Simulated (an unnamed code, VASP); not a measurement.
# Cd: VASP beside the unnamed code

File INCAR:

```
PREC = Accurate
ENCUT = 600
EDIFF = 1E-7
ISMEAR = 0
SIGMA = 0.1
LREAL = F
LASPH = T
NELM = 100
ALGO = Fast
ISIF = 3
LWAVE = F
LCHARG = F
GGA = PE
IBRION = 2
NSW = 100
EDIFFG = -0.01
```

KPOINTS

```
Automatic mesh
0
Gamma
  18 18 18
```

Contents of POSCAR:

```
Cd
1.0
    3.0071770136      0.0000000000      0.0000000000
    0.0000000000      3.0071770136      0.0000000000
    0.0000000000      0.0000000000      3.0071770136
Cd
1
Direct
    0.0000000000      0.0000000000      0.0000000000
```

Input for the unnamed code:

```yaml
crystal:
  lattice:
    - [3.0071770136, 0.0, 0.0]
    - [0.0, 3.0071770136, 0.0]
    - [0.0, 0.0, 3.0071770136]
  atoms:
    - { symbol: Cd, position: [0.0, 0.0, 0.0] }
basis:
  ecutwfc: 420
kpoints:
  mp_grid: { grid: [18, 18, 18] }
hamiltonian:
  xc: pbe
scf:
  occupations: { method: gaussian, width: 0.1 }
output:
  forces: true
  stress: true
  eigenvalues: true
  write_density: true
  write_potential: true
  elf: true
  volumetric_format: npy
relax:
  adjacent_minimum: "off"
  f_tol: 0.01
  max_steps: 80
  cell: { stress_tol: 0.05 }
```

Alike in both runs: task relaxation of cell and atoms; functional PBE; k mesh 18 × 18 × 18; occupations gaussian, width 0.1 eV; no spin polarisation.

```csv
,VASP,unnamed code
version,VASP 6.6.1,unnamed code
potentials or method,"VASP PAW PBE potentials, release 64 (Cd)","scalar-relativistic, plane waves, PAW"
plane-wave cutoff (eV),600,420
valence electrons in the cell,12,20
```

The unnamed code gave:

| Property | Result |
| --- | --- |
| gap on the k mesh at the Fermi level, each at its own relaxed structure (eV) | none |
| relaxed volume (Å³/atom) | 26.91 |
| relaxed length of the cell vector where the two differ most in proportion (Å) | 2.997 |

Task: Estimate VASP's values.

Result: gap on the k mesh at the Fermi level, each at its own relaxed structure (eV): none; relaxed volume (Å³/atom): 27.03; relaxed length of the cell vector where the two differ most in proportion (Å): 3.001.

A gap of «none» marks a metal or a gap that the smearing closes. VASP's potentials hold 12 valence electrons a cell and the unnamed code's 20, so a difference there can come from the potentials and not from the codes.

Cost of the runs:

|  | VASP | unnamed code |
| --- | --- | --- |
| wall time | not given | 10 s |
| run on | 1 core | 1 thread |
| processor | Intel Xeon 8259CL | Intel Xeon 6975P-C (Granite Rapids) |
| launch command | `mpirun -np 1 vasp_std > vasp.out` | `dft run input.yaml --threads 1 --pin off --max-ram 2048MiB --backend cpu --events-out ev --progress --plain --runs-dir out` |

Each time is that of a single run on a host shared with other jobs, which can slow it. The unnamed code's time covers its whole relaxation, of 4 steps. The unnamed code was a development build. These times show the scale of the cost.
